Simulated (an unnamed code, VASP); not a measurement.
**Two plane-wave programs on Cr2W**

```
CELL_PARAMETERS angstrom
4.37090 0.00000 0.00000
-2.18545 3.78531 0.00000
0.00000 0.00000 2.46085
ATOMIC_POSITIONS crystal
Cr 0.33333 0.66667 0.50000
Cr 0.66667 0.33333 0.50000
W 0.00000 0.00000 0.00000
```

Alike in both runs: functional PBE; k mesh 12 × 12 × 18; occupations gaussian, width 0.1 eV; no spin polarisation.

The unnamed code relaxed the structure, and its values are those at the end. VASP's run is a single point on that final structure, the one shown.

|  | VASP | unnamed code |
| --- | --- | --- |
| version | VASP 6.6.1 | unnamed code |
| potentials or method | VASP PAW PBE potentials, release 64 (Cr_pv, W_sv) | scalar-relativistic, plane waves, PAW |
| plane-wave cutoff (eV) | 520 | 420 |
| valence electrons in the cell | 38 | 42 |

```tsv
	VASP	unnamed code	unnamed code less VASP
gap on the k mesh at the Fermi level (eV)	none	none	-
pressure (GPa)	0.2	0.0	-0.20
```

A gap of «none» marks a metal or a gap that the smearing closes. VASP's potentials hold 38 valence electrons a cell and the unnamed code's 42, so a difference there can come from the potentials and not from the codes.

Neither program's run includes spin-orbit coupling.

Time and hardware:

- unnamed code: 30 s of wall time on 1 thread of an Intel Xeon 6975P-C (Granite Rapids), started by `dft run input.yaml --threads 1 --pin off --max-ram 2560MiB --backend cpu --events-out ev --progress --plain --runs-dir out`.

Each time is that of a single run on a shared host, so it is rough. The unnamed code's time covers its whole relaxation, of 5 steps. The unnamed code was a development build.
